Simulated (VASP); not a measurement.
# TiTe2 (P-3m1) in VASP: notebook

Runs on TiTe2. Level: BLYP+D3(BJ). Tasks: relaxation of shape and atoms at fixed volume, single point.

Everything below comes from runs of VASP 6.6.1. Logs are shortened: lines on timing, memory, paths and dates and some standing lists are left out, and cuts for length are marked.

## Step 1: The cell of the first run

It takes space group P-3m1 (No. 164, trigonal). The conventional cell has a = 3.738 Å, b = 3.738 Å, c = 6.294 Å, α = 90.00°, β = 90.00°, γ = 120.00°. Within 3.8 Å of Ti (site symmetry -3m) lie 6 Te at 2.73 Å and 6 Ti at 3.74 Å. Te (site symmetry 3m) has 3 Ti at 2.73 Å and 9 Te at 3.65 to 3.74 Å within 3.8 Å.

## Step 2: Relaxation of shape and atoms at fixed volume, BLYP+D3(BJ) (25.39 Å³/atom)

Input file INCAR:

```
  AGGAC = 1.0
  AGGAX = 1.0
  ALDAC = 0.0
  ALDAX = 1.0
  ALGO = Normal
  EDIFF = 1E-7
  EDIFFG = -0.04
  ENCUT = 500
  GGA = B5
  GGA_COMPAT = F
  IBRION = 2
  ISIF = 4
  ISMEAR = 0
  IVDW = 12
  LASPH = T
  LCHARG = F
  LREAL = F
  LWAVE = F
  NELM = 120
  NELMIN = 4
  NSW = 60
  PREC = Accurate
  SIGMA = 0.05
  VDW_A1 = 0.4298
  VDW_A2 = 4.2359
  VDW_S6 = 1.0
  VDW_S8 = 2.6996
```

Input file KPOINTS:

```
k-points
0
Gamma
  8 8 4
```

Input file POSCAR:

```
TiTe2
1.0
    3.7382269357      0.0000000000      0.0000000000
   -1.8691134679      3.2373994914      0.0000000000
    0.0000000000      0.0000000000      6.2939449869
Ti Te
1 2
Direct
    0.0000000000      0.0000000000      0.0000000000
    0.3333333333      0.6666666667      0.2661782697
    0.6666666667      0.3333333333      0.7338217303
```

Potentials or basis: VASP PAW PBE potentials, release 64 (Ti_sv, Te).

Run with:

```console
cat potpaw_PBE.64/Ti_sv/POTCAR potpaw_PBE.64/Te/POTCAR > POTCAR
mpirun -np 1 vasp_std > vasp.out
```

OUTCAR:

```text
EDIFF = 1E-7
   EDIFFG = -0.04
   ENCUT = 500
   GGA = B5
   IBRION = 2
   ISIF = 4
   ISMEAR = 0
   IVDW = 12
   LASPH = T
   LREAL = F
   NELM = 120
   NELMIN = 4
   NSW = 60
   PREC = Accurate
 IVDW          = 12

 ion  position               nearest neighbor table
   1  0.000  0.000  0.000-   2 2.73   3 2.73   3 2.73   2 2.73   3 2.73   2 2.73
   2  0.333  0.667  0.266-   1 2.73   1 2.73   1 2.73   3 3.65   3 3.65   3 3.65
   3  0.667  0.333  0.734-   1 2.73   1 2.73   1 2.73   2 3.65   2 3.65   2 3.65

  LATTYP: Found a hexagonal cell.
 ALAT       =     3.7382269357
 C/A-ratio  =     1.6836711883

  Lattice vectors:

 A1 = (   3.7382269357,   0.0000000000,   0.0000000000)
 A2 = (  -1.8691134679,   3.2373994914,   0.0000000000)
 A3 = (   0.0000000000,   0.0000000000,   6.2939449869)

Analysis of symmetry for initial positions (statically):
=====================================================================
 Subroutine PRICEL returns:
 Original cell was already a primitive cell.

 Routine SETGRP: Setting up the symmetry group for a
 hexagonal supercell.

 Subroutine GETGRP returns: Found 12 space group operations
 (whereof 12 operations were pure point group operations)
 out of a pool of 24 trial point group operations.

The static configuration has the point symmetry D_3d.

Analysis of symmetry for dynamics (positions and initial velocities):
=====================================================================
 Subroutine PRICEL returns:
 Original cell was already a primitive cell.

 Routine SETGRP: Setting up the symmetry group for a
 hexagonal supercell.

 Subroutine GETGRP returns: Found 12 space group operations
 (whereof 12 operations were pure point group operations)
 out of a pool of 24 trial point group operations.

The dynamic configuration has the point symmetry D_3d.

 Subroutine INISYM returns: Found 12 space group operations
 (whereof 12 operations are pure point group operations),
 and found     1 'primitive' translations

----------------------------------------------------------------------------------------

                                     Primitive cell

  volume of cell :      76.1702

  direct lattice vectors                    reciprocal lattice vectors
     3.738226936  0.000000000  0.000000000     0.267506499  0.154444949  0.000000000
    -1.869113468  3.237399491  0.000000000     0.000000000  0.308889898  0.000000000
     0.000000000  0.000000000  6.293944987     0.000000000  0.000000000  0.158882863

  length of vectors
     3.738226936  3.738226936  6.293944987     0.308889898  0.308889898  0.158882863

  position of ions in fractional coordinates (direct lattice)
     0.000000000  0.000000000  0.000000000
     0.333333333  0.666666667  0.266178270
     0.666666667  0.333333333  0.733821730

  ion indices of the primitive-cell ions
   primitive index   ion index
                 1           1
                 2           2
                 3           3

----------------------------------------------------------------------------------------

 KPOINTS: k-points

Automatic generation of k-mesh.
 Grid dimensions read from file:
 generate k-points for:    8    8    4

 Generating k-lattice:

  Cartesian coordinates                     Fractional coordinates (reciprocal lattice)
     0.033438312  0.019305619  0.000000000     0.125000000  0.000000000  0.000000000
     0.000000000  0.038611237  0.000000000     0.000000000  0.125000000  0.000000000
     0.000000000  0.000000000  0.039720716     0.000000000  0.000000000  0.250000000

  Length of vectors
     0.038611237  0.038611237  0.039720716

  Shift w.r.t. Gamma in fractional coordinates (k-lattice)
     0.000000000  0.000000000  0.000000000

 Subroutine IBZKPT returns following result:
 ===========================================

 Found     35 irreducible k-points:

 Following reciprocal coordinates:
            Coordinates               Weight
  0.000000  0.000000  0.000000      1.000000
  0.125000  0.000000  0.000000      6.000000
  0.250000  0.000000  0.000000      6.000000
  0.375000  0.000000  0.000000      6.000000
  0.500000  0.000000  0.000000      3.000000
  0.125000  0.125000  0.000000      6.000000
[... 16 lines left out ...]
 -0.125000  0.500000  0.250000     12.000000
  0.250000  0.250000  0.250000     12.000000
 [... further k-points ...]
   k-points           NKPTS =     35   k-points in BZ     NKDIM =     35   number of bands    NBANDS=     16
   number of dos      NEDOS =    301   number of ions     NIONS =      3
   total plane-waves  NPLWV =  37632
   dimension x,y,z NGX =    28 NGY =   28 NGZ =   48
   dimension x,y,z NGXF=    56 NGYF=   56 NGZF=   96
   ions per type =               1   2
   NGX,Y,Z   is equivalent  to a cutoff of  12.45, 12.45, 12.68 a.u.
   NGXF,Y,Z  is equivalent  to a cutoff of  24.90, 24.90, 25.36 a.u.
 SYSTEM =  unknown system
   PREC   = accura    normal or accurate (medium, high low for compatibility)
   ISTART =      0    job   : 0-new  1-cont  2-samecut
   ICHARG =      2    charge: 1-file 2-atom 10-const
   ISPIN  =      1    spin polarized calculation?
   LNONCOLLINEAR =      F non collinear calculations
   LSORBIT =      F    spin-orbit coupling
   LASPH  =      T    aspherical Exc in radial PAW
   ENCUT  =  500.0 eV  36.75 Ry    6.06 a.u.   6.82  6.82 11.48*2*pi/ulx,y,z
   NELM   =    120;   NELMIN=  4; NELMDL= -5     # of ELM steps
   EDIFF  = 0.1E-06   stopping-criterion for ELM
   LREAL  =      F    real-space projection
   EDIFFG = -.4E-01   stopping-criterion for IOM
   NSW    =     60    number of steps for IOM
   IBRION =      2    ionic relax: 0-MD 1-quasi-New 2-CG
   NFREE  =      1    steps in history (QN), initial steepest desc. (CG)
   ISIF   =      4    stress and relaxation
   ISYM   =      2    0-nonsym 1-usesym 2-fastsym
   POTIM  = 0.5000    time-step for ionic-motion
   TEBEG  =    0.0;   TEEND  =   0.0 temperature during run
   PSTRESS=    0.0 pullay stress
   NELECT =      24.0000    total number of electrons
   NUPDOWN=      -1.0000    fix difference up-down
   EMIN   =  10.00;   EMAX   =-10.00  energy-range for DOS
   EFERMI =   0.00;   METHOD = LEGACY
   ISMEAR =     0;   SIGMA  =   0.05  broadening in eV -4-tet -1-fermi 0-gaus
   EFERMI_NEDOS =   21; number of points for ismear=-14 and -15
   IALGO  =     38    algorithm
   IMIX   =      4    mixing-type and parameters
     AMIX     =   0.40;   BMIX     =  1.00
     AMIX_MAG =   1.60;   BMIX_MAG =  1.00
  volume/ion in A,a.u.               =      25.39       171.34
  Fermi-wavevector in a.u.,A,eV,Ry     =   1.113996  2.105147 16.884653  1.240987
  Thomas-Fermi vector in A             =   2.250586
   LORBIT       =      0    0 simple, 1 ext, 2 COOP (PROOUT), +10 PAW based schemes
   GGA     = B5    functional components
   LHFCALC =     F    Hartree Fock is set to
   AEXX    =    0.0000 exact exchange contribution
   IVDW    =    12    specifies the selected vdW correction
   LEPSILON=     F    determine dielectric tensor
   LRPA    =     F    only Hartree local field effects (RPA)
 conjugate gradient relaxation of ions
 non-spin polarized calculation
 Gauss-broadening in eV      SIGMA  =   0.05
  energy-cutoff  :      500.00
  volume of cell :       76.17
 maximum number of plane-waves:      1943
 NGX is ok and might be reduce to    28

--------------------------------------- Ionic step        1  -------------------------------------------

 number of electron      23.9999998 magnetization

 Free energy of the ion-electron system (eV)
  ---------------------------------------------------
  ext. energy  EPLUGINS =         0.00000000
  ---------------------------------------------------
  free energy    TOTEN  =       -13.69715191 eV

  energy without entropy =      -13.69545673  energy(sigma->0) =      -13.69630432

------------------------ aborting loop because EDIFF is reached ----------------------------------------

 Edisp (eV)   -3.65623

 E8    (eV) :    -2.7651

  FORCE on cell =-STRESS in cart. coord.  units (eV):
  Direction    XX          YY          ZZ          XY          YZ          ZX
  --------------------------------------------------------------------------------------
  -------------------------------------------------------------------------------------
  Total       0.60098     0.60098     0.76678    -0.00000     0.00000    -0.00000
  in kB      12.64104    12.64104    16.12852    -0.00000     0.00000    -0.00000
  external pressure =       13.80 kB  Pullay stress =        0.00 kB
[... 145 lines left out ...]
  energy  without entropy=      -17.3627182278  energy(sigma->0) =      -17.36386920

--------------------------------------- Ionic step        5  -------------------------------------------

 number of electron      23.9999997 magnetization

 Free energy of the ion-electron system (eV)
  ---------------------------------------------------
  ext. energy  EPLUGINS =         0.00000000
  ---------------------------------------------------
  free energy    TOTEN  =       -13.70864115 eV

  energy without entropy =      -13.70637301  energy(sigma->0) =      -13.70750708

 E-fermi :   7.9154     XC(G=0):  -9.4952

 val. band max:        7.9057782282   @ k =   0.0000   0.1250   0.2500
 cond. band min:       7.9526537683   @ k =   0.5000   0.0000   0.0000
 fundamental gap:      0.0468755401
 Fermi energy:         7.9154133280

 k-point     1 :       0.0000    0.0000    0.0000
  band No.  band energies     occupation
      1     -49.2809      2.00000
      2     -25.7041      2.00000
      3     -25.7041      2.00000
      4     -25.6723      2.00000
      5      -4.7379      2.00000
      6      -3.0052      2.00000
[... 8 lines left out ...]
     15       9.0425      0.00000
     16      10.8814      0.00000
[... 420 lines left out ...]
  band No.  band energies     occupation
      1     -49.2773      2.00000
      2     -25.7423      2.00000
      3     -25.7241      2.00000
      4     -25.6610      2.00000
      5      -2.9829      2.00000
      6      -2.5430      2.00000
[... 8 lines left out ...]
     15       9.2728      0.00000
     16      10.0562      0.00000

 [... further k-points ...]

------------------------ aborting loop because EDIFF is reached ----------------------------------------

 Edisp (eV)   -3.65697

 E8    (eV) :    -2.7657

  FORCE on cell =-STRESS in cart. coord.  units (eV):
  Direction    XX          YY          ZZ          XY          YZ          ZX
  --------------------------------------------------------------------------------------
  -------------------------------------------------------------------------------------
  Total       0.15618     0.15618     0.02534    -0.00000     0.00000     0.00000
  in kB       3.28516     3.28516     0.53300    -0.00000     0.00000     0.00000
  external pressure =        2.37 kB  Pullay stress =        0.00 kB
[... 18 lines left out ...]
  FREE ENERGIE OF THE ION-ELECTRON SYSTEM (eV)
  ---------------------------------------------------
  free  energy   TOTEN  =       -17.3656067607 eV

  energy  without entropy=      -17.3633386217  energy(sigma->0) =      -17.36447269

 reached required accuracy - stopping structural energy minimisation
```

It took 4.1 min on 1 thread of Intel Xeon 8481C, shared host; peak memory 0.22 GiB.

What came out:

| Property | Result |
| --- | --- |
| Free energy | -17.3656 eV |
| Energy gained by relaxing | 4.1 meV/atom |
| Ionic steps | 5 |
| Pressure after relaxing | 0.2 GPa |
| Largest force after relaxing | 0.010 eV/Å |
| Band gap on the k mesh | zero (bands 12 and 13 overlap by 0.67 eV) |
| Dispersion energy per atom | -1.219 eV |

Forces in eV/Å, atoms in the order of the input:
```
Ti   0.000  0.000  0.000
Te   0.000  0.000  0.010
Te   0.000  0.000 -0.010
```

Stress tensor (GPa, compression positive):
```
0.33 0.00 0.00
0.00 0.33 0.00
0.00 0.00 0.05
```

Step by step:
| step | energy change (eV) | largest force (eV/Å) | pressure (GPa) | volume (Å³) |
| --- | --- | --- | --- | --- |
| 1 | 0.0000 | 0.3796 | 1.38 | 76.17 |
| 2 | -0.0098 | 0.1559 | 0.70 | 76.17 |
| 3 | -0.0116 | 0.0081 | 0.24 | 76.17 |
| 4 | -0.0116 | 0.0155 | 0.25 | 76.17 |
| 5 | -0.0122 | 0.0099 | 0.24 | 76.17 |

Final structure:
```xyz
3
Lattice="3.7382 0.0000 0.0000 -1.8691 3.2374 0.0000 0.0000 0.0000 6.2941" Properties=species:S:1:pos:R:3 pbc="T T T"
Ti    0.0000    0.0000    0.0000
Te    0.0000    2.1582    1.7071
Te    1.8691    1.0791    4.5870
```

Levels at points of the mesh, in eV from the Fermi level:
```csv
k point,band 9,band 10,band 11,band 12,band 13,band 14,band 15,band 16
"(0.00, 0.00, 0.00)",-1.73,0.35,0.40,0.40,0.88,1.13,1.13,2.97
"(0.50, 0.00, 0.00)",-2.82,-2.43,-1.77,-1.25,0.04,1.16,1.53,2.43
"(0.00, 0.00, 0.50)",-1.62,-1.62,0.38,0.38,0.67,0.67,1.14,3.55
"(0.50, 0.00, 0.50)",-2.48,-2.15,-0.79,-0.50,-0.27,1.16,1.50,2.49
```

Caveat: the dispersion term is far too large for a dense solid, which distorts pressure and volume; the PAW data sets were made with another functional, which shifts forces and pressure a little; spin-orbit coupling is left out, which moves the levels of the heavy elements.

[end of part 1 of 2]

The gap in the log of VASP goes by the Fermi energy; the results here count the filled bands.